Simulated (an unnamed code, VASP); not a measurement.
AlGaAsN: VASP beside the unnamed code

Contents of INCAR:

```
SYSTEM = AlGaAsN
PREC = Accurate
ENCUT = 600
EDIFF = 1E-7
ISMEAR = -1
SIGMA = 0.15
LREAL = .FALSE.
LASPH = .TRUE.
NELM = 120
ALGO = Normal
ISIF = 3
LWAVE = .FALSE.
LCHARG = .FALSE.
GGA = PS
IBRION = 2
NSW = 80
EDIFFG = -0.001
GGA_COMPAT = .FALSE.
NELMIN = 4
```

File KPOINTS:

```
Automatic mesh
0
G
  12 12 8
  0 0 0
```

Contents of POSCAR:

```
AlGaAsN
1.0
    3.5620520734      0.0000000000      0.0000000000
   -1.7810260367      3.0848275852      0.0000000000
    0.0000000000      0.0000000000      5.9850648121
Al Ga As N
1 1 1 1
Direct
    0.0000000000      0.0000000000      0.9408066808
    0.6666666667      0.3333333333      0.5383222211
    0.6666666667      0.3333333333      0.1307545051
    0.0000000000      0.0000000000      0.6265166031
```

Input for the unnamed code:

```yaml
crystal:
  lattice:
    - [3.5620520734, 0.0, 0.0]
    - [-1.7810260367, 3.0848275852, 0.0]
    - [0.0, 0.0, 5.9850648121]
  atoms:
    - { symbol: Al, position: [0.0, 0.0, 0.9408066808] }
    - { symbol: Ga, position: [0.6666666667, 0.3333333333, 0.5383222211] }
    - { symbol: As, position: [0.6666666667, 0.3333333333, 0.1307545051] }
    - { symbol: "N", position: [0.0, 0.0, 0.6265166031] }
basis:
  ecutwfc: 420
kpoints:
  mp_grid: { grid: [12, 12, 8] }
hamiltonian:
  xc: pbesol
scf:
  occupations: { method: fermi_dirac, width: 0.15 }
output:
  forces: true
  stress: true
  eigenvalues: true
  write_density: true
  write_potential: true
  elf: true
  volumetric_format: npy
relax:
  adjacent_minimum: "off"
  f_tol: 0.001
  max_steps: 60
  cell: { stress_tol: 0.01 }
```

Alike in both runs: task relaxation of cell and atoms; functional PBEsol; k mesh 12 × 12 × 8; occupations fermi-dirac, width 0.15 eV; no spin polarisation.

```csv
,VASP,unnamed code
version,VASP 6.6.1,unnamed code
potentials or method,"VASP PAW PBE potentials, release 64 (Al, Ga_d, As, N), cutoff 600 eV","scalar-relativistic, plane waves, PAW"
valence electrons in the cell,26,36
```

```tsv
	VASP	unnamed code	unnamed code less VASP
gap on the k mesh at the Fermi level, each at its own relaxed structure (eV)	none	none	-
relaxed volume (Å³/atom)	16.48	16.45	-0.034
relaxed length of the cell vector where the two differ most in proportion (Å)	5.996	5.990	-0.0065
```

VASP's potentials were made for PBE, not for PBEsol. A gap of «none» marks a metal or a gap that the smearing closes. VASP's potentials hold 26 valence electrons a cell and the unnamed code's 36, so a difference there can come from the potentials and not from the codes.

Cost of the runs:

- unnamed code: 60 s of wall time on 2 threads of an Intel Xeon Platinum 8259CL (Skylake/Cascade Lake), started by `dft run input.yaml --threads 2 --pin off --max-ram 6144MiB --backend cpu --events-out ev --progress --plain --runs-dir out`.

Each time is that of a single run on a shared host, so it is rough. The unnamed code's time covers its whole relaxation, of 7 steps. The unnamed code was a development build. These times show the scale of the cost.
